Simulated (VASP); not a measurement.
ZrSb3:

```xyz
4
Lattice="4.6039 0.0000 0.0000 0.0000 4.6039 0.0000 0.0000 0.0000 4.6039" Properties=species:S:1:pos:R:3 pbc="T T T"
Zr    0.0000    0.0000    0.0000
Sb    0.0000    2.3019    2.3019
Sb    2.3019    0.0000    2.3019
Sb    2.3019    2.3019    0.0000
```

```yaml
Program: VASP 6.6.1
Task: relaxation of cell and atoms
Functional: PBE
Potentials_or_basis: VASP PAW PBE potentials, release 64 (Zr_sv, Sb)
Cutoff: 600 eV
k_mesh: 10 × 10 × 10
Occupations: gaussian, width 0.1 eV
Spin: no spin polarisation
```

At the start: pressure 3.2 GPa; volume 24.40 Å³/atom.

Task: Where does the relaxation end?

Result: Over 3 steps the energy falls by 9.5 meV/atom and the volume is 25.39 Å³/atom (+4.1 %); space group Pm-3m (No. 221, to 0.1 Å) before and after.

The path:
```
step  energy change (eV)  largest force (eV/Å)  pressure (GPa)  volume (Å³)
   1              0.0000                0.0000            3.17        97.58
   2             -0.0191                0.0000           -1.96       104.55
   3             -0.0380                0.0000            0.00       101.57
```

Final structure:
```
Zr Sb
1.0
     4.66580    0.00000    0.00000
     0.00000    4.66580    0.00000
     0.00000    0.00000    4.66580
Zr Sb
1 3
Direct
  0.00000 0.00000 0.00000
  0.00000 0.50000 0.50000
  0.50000 0.00000 0.50000
  0.50000 0.50000 0.00000
```

Caveat: an odd number of electrons without spin polarisation forces a metal; a magnetic or distorted state may lie lower.

Run time: the PBE cell relaxation behind this (4 atoms in its input) took 1.7 min (wall time) on one MPI rank of Intel Xeon 6975P-C (Granite Rapids). Launch command: `mpirun -np 1 vasp_std > vasp.out`. The host was shared with other jobs, which can slow a run.
